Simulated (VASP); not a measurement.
# Au in VASP: notebook

Au is run at these levels: PBEsol; tasks: relaxation of cell and atoms, single point.

Program: VASP 6.6.1. These are calculated values, not measurements. Logs are shortened: lines on timing, memory, paths and dates and some standing lists are left out, and cuts for length are marked.

## Step 1: The cell of the first run

It takes space group Cmcm (No. 63, orthorhombic). Conventional cell: a = 2.820 Å, b = 5.034 Å, c = 4.801 Å, α = 90.00°, β = 90.00°, γ = 90.00°. Within 3.7 Å of Au (site symmetry m2m) lie 12 Au at 2.82 to 2.92 Å.

## Step 2: Relaxation of cell and atoms, PBEsol

INCAR reads:

```
ALGO     = Fast           # electronic algorithm
EDIFF    = 1E-6           # SCF threshold, eV
EDIFFG   = -0.001         # ionic threshold
ENCUT    = 600            # plane-wave cutoff, eV
GGA      = PS             # functional
IBRION   = 2              # ionic algorithm
ISIF     = 3              # what is computed and relaxed
ISMEAR   = -1             # smearing method
LASPH    = True           # aspherical terms in the spheres
LCHARG   = False          # write CHGCAR
LREAL    = False          # projectors in reciprocal space
LWAVE    = False          # write WAVECAR
NELM     = 80             # most SCF steps
NSW      = 80             # ionic steps
PREC     = Accurate       # precision mode
SIGMA    = 0.15           # smearing width, eV
```

KPOINTS reads:

```
k-points
0
Gamma
  16 16 10
```

POSCAR reads:

```
Au
1.0
    1.4100150315     -2.5170030996      0.0000000000
    1.4100150315      2.5170030996      0.0000000000
    0.0000000000      0.0000000000      4.8006775731
Au
2
Direct
    0.6638639510      0.3361360490      0.2500000000
    0.3361360490      0.6638639510      0.7500000000
```

Potentials or basis: VASP PAW PBE potentials, release 64 (Au).

Command:

```sh
cat potpaw_PBE.64/Au/POTCAR > POTCAR
mpirun -np 1 vasp_std > vasp.out
```

OUTCAR:

```text
EDIFF = 1E-6
   EDIFFG = -0.001
   ENCUT = 600
   GGA = PS
   IBRION = 2
   ISIF = 3
   ISMEAR = -1
   LASPH = True
   LREAL = False
   NELM = 80
   NSW = 80
   PREC = Accurate

 ion  position               nearest neighbor table
   1  0.664  0.336  0.250-   2 2.91   2 2.91   2 2.92   2 2.92   2 2.92   2 2.92
   2  0.336  0.664  0.750-   1 2.91   1 2.91   1 2.92   1 2.92   1 2.92   1 2.92

  LATTYP: Found a base centered orthorhombic cell.
 ALAT       =     2.8200300630
 B/A-ratio  =     1.7850895511
 C/A-ratio  =     1.7023497856

  Lattice vectors:

 A1 = (   1.4100150315,  -2.5170030996,   0.0000000000)
 A2 = (   1.4100150315,   2.5170030996,   0.0000000000)
 A3 = (   0.0000000000,   0.0000000000,   4.8006775731)

Analysis of symmetry for initial positions (statically):
=====================================================================
 Subroutine PRICEL returns:
 Original cell was already a primitive cell.

 Routine SETGRP: Setting up the symmetry group for a
 base centered orthorhombic supercell.

 Subroutine GETGRP returns: Found  8 space group operations
 (whereof  4 operations were pure point group operations)
 out of a pool of  8 trial point group operations.

The static configuration has the point symmetry C_2h.
 The point group associated with its full space group is D_2h.

Analysis of symmetry for dynamics (positions and initial velocities):
=====================================================================
 Subroutine PRICEL returns:
 Original cell was already a primitive cell.

 Routine SETGRP: Setting up the symmetry group for a
 base centered orthorhombic supercell.

 Subroutine GETGRP returns: Found  8 space group operations
 (whereof  4 operations were pure point group operations)
 out of a pool of  8 trial point group operations.

The dynamic configuration has the point symmetry C_2h.
 The point group associated with its full space group is D_2h.

 Subroutine INISYM returns: Found  8 space group operations
 (whereof  4 operations are pure point group operations),
 and found     1 'primitive' translations

----------------------------------------------------------------------------------------

                                     Primitive cell

  volume of cell :      34.0753

  direct lattice vectors                    reciprocal lattice vectors
     1.410015031 -2.517003100  0.000000000     0.354606149 -0.198648941  0.000000000
     1.410015031  2.517003100  0.000000000     0.354606149  0.198648941  0.000000000
     0.000000000  0.000000000  4.800677573     0.000000000  0.000000000  0.208303929

  length of vectors
     2.885038473  2.885038473  4.800677573     0.406456544  0.406456544  0.208303929

  position of ions in fractional coordinates (direct lattice)
     0.663863951  0.336136049  0.250000000
     0.336136049  0.663863951  0.750000000

  ion indices of the primitive-cell ions
   primitive index   ion index
                 1           1
                 2           2

----------------------------------------------------------------------------------------

 KPOINTS: k-points

Automatic generation of k-mesh.
 Grid dimensions read from file:
 generate k-points for:   16   16   10

 Generating k-lattice:

  Cartesian coordinates                     Fractional coordinates (reciprocal lattice)
     0.022162884 -0.012415559  0.000000000     0.062500000 -0.000000000  0.000000000
     0.022162884  0.012415559  0.000000000    -0.000000000  0.062500000  0.000000000
     0.000000000  0.000000000  0.020830393     0.000000000  0.000000000  0.100000000

  Length of vectors
     0.025403534  0.025403534  0.020830393

  Shift w.r.t. Gamma in fractional coordinates (k-lattice)
     0.000000000  0.000000000  0.000000000

 Subroutine IBZKPT returns following result:
 ===========================================

 Found    438 irreducible k-points:

 Following reciprocal coordinates:
            Coordinates               Weight
  0.000000  0.000000  0.000000      1.000000
  0.062500 -0.000000  0.000000      4.000000
[... 40 lines left out ...]
 conjugate gradient relaxation of ions
 non-spin polarized calculation
 RMM-DIIS sequential band-by-band and
  energy-cutoff  :      600.00
  volume of cell :       34.08
 maximum number of plane-waves:      1156
   NGX = 11   NGY = 11   NGZ = 19

--------------------------------------- Ionic step        1  -------------------------------------------

 number of electron      22.0000001 magnetization

 Free energy of the ion-electron system (eV)
  ---------------------------------------------------
  ext. energy  EPLUGINS =         0.00000000
  ---------------------------------------------------
  free energy    TOTEN  =        -7.85161647 eV

  energy without entropy =       -7.80611472  energy(sigma->0) =       -7.82886559

------------------------ aborting loop because EDIFF is reached ----------------------------------------

  FORCE on cell =-STRESS in cart. coord.  units (eV):
  Direction    XX          YY          ZZ          XY          YZ          ZX
  --------------------------------------------------------------------------------------
  -------------------------------------------------------------------------------------
  Total        0.1439817     -0.1682503     -0.0709631      0.0000000      0.0000000      0.0000000
  in kB        6.7698297     -7.9109087     -3.3365902      0.0000000      0.0000000      0.0000000
  external PRESSURE =      -1.4925564 kB  Pullay stress =       0.0000000 kB
[... 89 lines left out ...]
  FREE ENERGIE OF THE ION-ELECTRON SYSTEM (eV)
  ---------------------------------------------------
  free  energy   TOTEN  =        -7.8528981001 eV

  energy  without entropy=       -7.8056135991  energy(sigma->0) =       -7.82925585

[... ionic steps 4 to 63 ...]

--------------------------------------- Ionic step       64  -------------------------------------------

 number of electron      22.0000003 magnetization

------------------------ aborting loop because EDIFF is reached ----------------------------------------
[... 67 lines left out ...]
--------------------------------------- Ionic step       66  -------------------------------------------

 number of electron      22.0000003 magnetization

 Free energy of the ion-electron system (eV)
  ---------------------------------------------------
  ext. energy  EPLUGINS =         0.00000000
  ---------------------------------------------------
  free energy    TOTEN  =        -7.85366591 eV

  energy without entropy =       -7.80599752  energy(sigma->0) =       -7.82983172

 E-fermi :   9.2698     XC(G=0): -12.8929

 val. band max:        9.2588149961   @ k =   0.5000   0.2500   0.2000
 cond. band min:       9.2704344640   @ k =   0.2500   0.2500   0.2000
 fundamental gap:      0.0116194679
 Fermi energy:         9.2698391875

 k-point     1 :       0.0000    0.0000    0.0000
  band No.  band energies     occupation
      1      -0.6360      2.00000
      2       1.8693      2.00000
      3       4.4446      2.00000
      4       4.7065      2.00000
      5       4.7220      2.00000
      6       5.0280      2.00000
      7       5.0378      2.00000
      8       5.7187      2.00000
      9       5.7315      2.00000
     10       7.1133      2.00000
     11       7.1208      2.00000
     12       8.0904      1.99923
     13      11.9992      0.00000
     14      23.8333      0.00000
[... 401 lines left out ...]
      2       1.9729      2.00000
      3       4.3929      2.00000
      4       4.7479      2.00000
      5       4.8054      2.00000
      6       4.9836      2.00000
      7       5.1157      2.00000
      8       5.6273      2.00000
      9       5.6797      2.00000
     10       6.5595      2.00000
     11       7.1357      2.00000
     12       8.8020      1.91531
     13      11.9971      0.00000
     14      23.9059      0.00000
     15      25.1944      0.00000

 [... further k-points ...]

------------------------ aborting loop because EDIFF is reached ----------------------------------------

  FORCE on cell =-STRESS in cart. coord.  units (eV):
  Direction    XX          YY          ZZ          XY          YZ          ZX
  --------------------------------------------------------------------------------------
  -------------------------------------------------------------------------------------
  Total       -0.0002698      0.0017169      0.0006025      0.0000000      0.0000000      0.0000000
  in kB       -0.0126984      0.0808169      0.0283612      0.0000000      0.0000000      0.0000000
  external PRESSURE =       0.0321599 kB  Pullay stress =       0.0000000 kB
[... 17 lines left out ...]
  FREE ENERGIE OF THE ION-ELECTRON SYSTEM (eV)
  ---------------------------------------------------
  free  energy   TOTEN  =        -7.8536659143 eV

  energy  without entropy=       -7.8059975215  energy(sigma->0) =       -7.82983172

 reached required accuracy - stopping structural energy minimisation
```

Wall time 36 min (1 thread of Intel Xeon Platinum 8488C (Sapphire Rapids), shared host); peak memory 0.4 GiB.

What came out:

```
Free energy                           : -7.8537 eV
Relaxed volume                        : 17.02 Å³/atom
Relaxed cell                          : a = 2.864 Å, b = 2.864 Å, c = 4.795 Å, α = 90.00°, β = 90.00°, γ = 120.05°
Space group after relaxing (to 0.1 Å) : P6_3/mmc (No. 194)
Energy gained by relaxing             : 1.0 meV/atom
Ionic steps                           : 66
Pressure after relaxing               : 0.0 GPa
Band gap on the k mesh                : zero (bands 11 and 12 overlap by 6.38 eV)
```

Step by step:
```
step  energy change (eV)  largest force (eV/Å)  pressure (GPa)  volume (Å³)
   1              0.0000                0.0052           -0.15        34.08
   3             -0.0013                0.0124            0.81        33.88
   5             -0.0017                0.0153            0.22        33.99
   7             -0.0018                0.0157            0.21        34.00
   9             -0.0018                0.0163            0.13        34.01
  11             -0.0019                0.0114           -0.12        34.05
  13             -0.0019                0.0114           -0.17        34.07
  15             -0.0019                0.0100           -0.05        34.05
  17             -0.0019                0.0097           -0.01        34.04
  19             -0.0019                0.0113           -0.01        34.04
  21             -0.0019                0.0096           -0.01        34.04
  23             -0.0019                0.0072            0.20        34.00
  25             -0.0019                0.0081            0.15        34.01
  27             -0.0020                0.0058           -0.05        34.04
  29             -0.0020                0.0076           -0.02        34.04
  31             -0.0020                0.0059           -0.02        34.04
  33             -0.0020                0.0012           -0.01        34.04
  35             -0.0020                0.0028           -0.01        34.04
  37             -0.0020                0.0027            0.01        34.04
  39             -0.0020                0.0026            0.01        34.04
  41             -0.0020                0.0037           -0.03        34.04
  43             -0.0020                0.0021            0.02        34.03
  45             -0.0020                0.0037            0.01        34.03
  47             -0.0020                0.0035            0.02        34.04
  49             -0.0020                0.0009            0.01        34.04
  51             -0.0020                0.0003           -0.01        34.04
  53             -0.0020                0.0025            0.00        34.04
  55             -0.0020                0.0012            0.00        34.03
  57             -0.0020                0.0021            0.02        34.03
  59             -0.0020                0.0006           -0.01        34.04
  61             -0.0020                0.0023           -0.01        34.04
  63             -0.0020                0.0013            0.00        34.04
  65             -0.0020                0.0016            0.02        34.03
  66             -0.0020                0.0008            0.00        34.04
```

Final structure:
```cif
data_structure
_symmetry_space_group_name_H-M 'P 1'
_symmetry_Int_Tables_number 1
_cell_length_a 2.8636
_cell_length_b 2.8636
_cell_length_c 4.7954
_cell_angle_alpha 90.000
_cell_angle_beta 90.000
_cell_angle_gamma 120.050
_cell_volume 34.04
loop_
_atom_site_label
_atom_site_type_symbol
_atom_site_fract_x
_atom_site_fract_y
_atom_site_fract_z
_atom_site_occupancy
Au1 Au 0.66635 0.33365 0.25000 1
Au2 Au 0.33365 0.66635 0.75000 1
```

Caveat: the PAW data sets were made with another functional, which shifts forces and pressure a little; spin-orbit coupling is left out, which moves the levels of the heavy elements.

## Step 3: Single point, PBEsol

INCAR reads:

```
  PREC = Accurate
  ENCUT = 500
  EDIFF = 1E-6
  ISMEAR = -1
  SIGMA = 0.15
  LREAL = F
  LASPH = T
  NELM = 120
  ALGO = Normal
  ISIF = 2
  LWAVE = F
  LCHARG = T
  GGA = PS
  LELF = T
  LVHAR = T
  NBANDS = 18
  GGA_COMPAT = F
```

KPOINTS reads:

```
regular mesh
0
Gamma
  18 18 10
```

POSCAR reads:

```
Au
1.0
    1.4315960079     -2.4798029060      0.0000000000
    1.4315960079      2.4798029060      0.0000000000
    0.0000000000      0.0000000000      4.7992903298
Au
2
Direct
    0.6666472852      0.3333527148      0.2500000000
    0.3333527148      0.6666472852      0.7500000000
```

Potentials or basis: VASP PAW PBE potentials, release 64 (Au).

Command:

```sh
cat potpaw_PBE.64/Au/POTCAR > POTCAR
mpirun -np 1 vasp_std > vasp.out
```

It took 5 min on 1 thread of Oxide Virtual Turin-like, shared host; peak memory 0.33 GiB.

Results (log left out):

| Quantity | Value |
| --- | --- |
| Free energy | -7.8548 eV |
| Pressure | -0.3 GPa |
| Band gap on the k mesh | zero (bands 11 and 12 overlap by 6.92 eV) |

Levels at points of the mesh, in eV from the Fermi level:
| k point | band 9 | band 10 | band 11 | band 12 | band 13 | band 14 |
| --- | --- | --- | --- | --- | --- | --- |
| (0.00, 0.00, 0.00) | -3.53 | -2.15 | -2.15 | -1.17 | 2.72 | 14.57 |
| (0.50, 0.00, 0.00) | -1.83 | -1.65 | 0.37 | 1.59 | 5.76 | 7.29 |
| (0.50, 0.50, 0.00) | -1.83 | -1.65 | 0.37 | 1.59 | 5.76 | 7.29 |
| (0.00, 0.00, 0.50) | -2.61 | -2.61 | -2.61 | -2.61 | 10.67 | 10.67 |
| (0.50, 0.00, 0.50) | -1.72 | -1.72 | 0.43 | 0.43 | 3.98 | 3.98 |
| (0.50, 0.50, 0.50) | -1.72 | -1.72 | 0.43 | 0.43 | 3.98 | 3.98 |

Caveat: the PAW data sets were made with another functional, which shifts forces and pressure a little; spin-orbit coupling is left out, which moves the levels of the heavy elements.

## Step 4: Relaxation of cell and atoms, PBEsol

This run uses another cell than the first one, of 16.60 Å³/atom.

INCAR reads:

```
PREC     = Accurate       # precision mode
ENCUT    = 500            # plane-wave cutoff, eV
EDIFF    = 1E-7           # SCF threshold, eV
ISMEAR   = -1             # smearing method
SIGMA    = 0.15           # smearing width, eV
LREAL    = False          # projectors in reciprocal space
LASPH    = True           # aspherical terms in the spheres
NELM     = 120            # most SCF steps
ALGO     = Normal         # electronic algorithm
ISIF     = 3              # what is computed and relaxed
LWAVE    = False          # write WAVECAR
LCHARG   = False          # write CHGCAR
GGA      = PS             # functional
IBRION   = 2              # ionic algorithm
NSW      = 80             # ionic steps
EDIFFG   = -0.001         # ionic threshold
GGA_COMPAT= False        
NELMIN   = 4
```

KPOINTS reads:

```
Automatic mesh
0
Gamma
  18 18 10
```

POSCAR reads:

```
Au
1.0
    1.4183127398     -2.4571514071      0.0000000000
    1.4183127398      2.4571514071      0.0000000000
    0.0000000000      0.0000000000      4.7619669876
Au
2
Direct
    0.6665992179      0.3334007821      0.2500000000
    0.3334007821      0.6665992179      0.7500000000
```

Command:

```sh
cat potpaw_PBE.64/Au/POTCAR > POTCAR
mpirun -np 1 vasp_std > vasp.out
```

It took 22 min on 1 thread of Oxide Virtual Turin-like, shared host; peak memory 0.32 GiB.

It converged, with:

| Item | Value |
| --- | --- |
| Free energy | -7.8541 eV |
| Relaxed volume | 17.01 Å³/atom |
| Relaxed cell | a = 2.862 Å, b = 2.862 Å, c = 4.795 Å, α = 90.00°, β = 90.00°, γ = 120.01° |
| Space group after relaxing (to 0.1 Å) | P6_3/mmc (No. 194) |
| Energy gained by relaxing | 5.8 meV/atom |
| Ionic steps | 9 |
| Pressure after relaxing | 0.0 GPa |
| Band gap on the k mesh | zero (bands 11 and 12 overlap by 6.93 eV) |

Step by step:
```
step  energy change (eV)  largest force (eV/Å)  pressure (GPa)  volume (Å³)
   1              0.0000                0.0002            4.59        33.19
   2              0.0209                0.0002           -6.57        35.53
   3             -0.0116                0.0002           -0.05        34.03
   4             -0.0116                0.0002            0.03        34.02
   5             -0.0116                0.0002            0.03        34.02
   6             -0.0116                0.0002            0.03        34.01
   7             -0.0116                0.0002            0.03        34.01
   8             -0.0116                0.0002           -0.06        34.03
   9             -0.0116                0.0002            0.00        34.02
```

Final structure:
```
CELL_PARAMETERS angstrom
1.43099 -2.47891 0.00000
1.43099 2.47891 0.00000
0.00000 0.00000 4.79526
ATOMIC_POSITIONS crystal
Au 0.66661 0.33339 0.25000
Au 0.33339 0.66661 0.75000
```

Levels at points of the mesh, in eV from the Fermi level:
| k point | band 9 | band 10 | band 11 | band 12 | band 13 | band 14 |
| --- | --- | --- | --- | --- | --- | --- |
| (0.00, 0.00, 0.00) | -3.54 | -2.15 | -2.15 | -1.18 | 2.73 | 14.57 |
| (0.50, 0.00, 0.00) | -1.84 | -1.65 | 0.37 | 1.59 | 5.76 | 7.30 |
| (0.50, 0.50, 0.00) | -1.84 | -1.65 | 0.37 | 1.59 | 5.76 | 7.30 |
| (0.00, 0.00, 0.50) | -2.61 | -2.61 | -2.61 | -2.61 | 10.69 | 10.69 |
| (0.50, 0.00, 0.50) | -1.72 | -1.72 | 0.43 | 0.43 | 3.99 | 3.99 |
| (0.50, 0.50, 0.50) | -1.73 | -1.73 | 0.43 | 0.43 | 3.99 | 3.99 |

Caveat: the PAW data sets were made with another functional, which shifts forces and pressure a little; spin-orbit coupling is left out, which moves the levels of the heavy elements.

## Step 5: The runs side by side

| task | cell | k mesh | cutoff (eV) | gap on the mesh (eV) | pressure (GPa) | relaxed volume (Å³/atom) |
| --- | --- | --- | --- | --- | --- | --- |
| relaxation of cell and atoms | relaxed from a = 2.885, b = 2.885, c = 4.801 Å, angles 90.0, 90.0, 121.5°, 2 atoms, atomic positions A | 16 × 16 × 10 | 600 | none | 0.0 | 17.02 |
| single point | a = 2.863, b = 2.863, c = 4.799 Å, angles 90.0, 90.0, 120.0°, 2 atoms, atomic positions B | 18 × 18 × 10 | 500 | none | -0.3 | - |
| relaxation of cell and atoms | relaxed from a = 2.837, b = 2.837, c = 4.762 Å, angles 90.0, 90.0, 120.0°, 2 atoms, atomic positions B | 18 × 18 × 10 | 500 | none | 0.0 | 17.01 |

Alike in all rows: level PBEsol; potentials or basis VASP PAW PBE potentials, release 64 (Au); no spin polarisation; smearing fermi-dirac 0.15 eV.

Caveats: the PAW data sets were made with another functional, which shifts forces and pressure a little; spin-orbit coupling is left out, which moves the levels of the heavy elements.

Absolute energies hang on the potentials; compare differences alone.
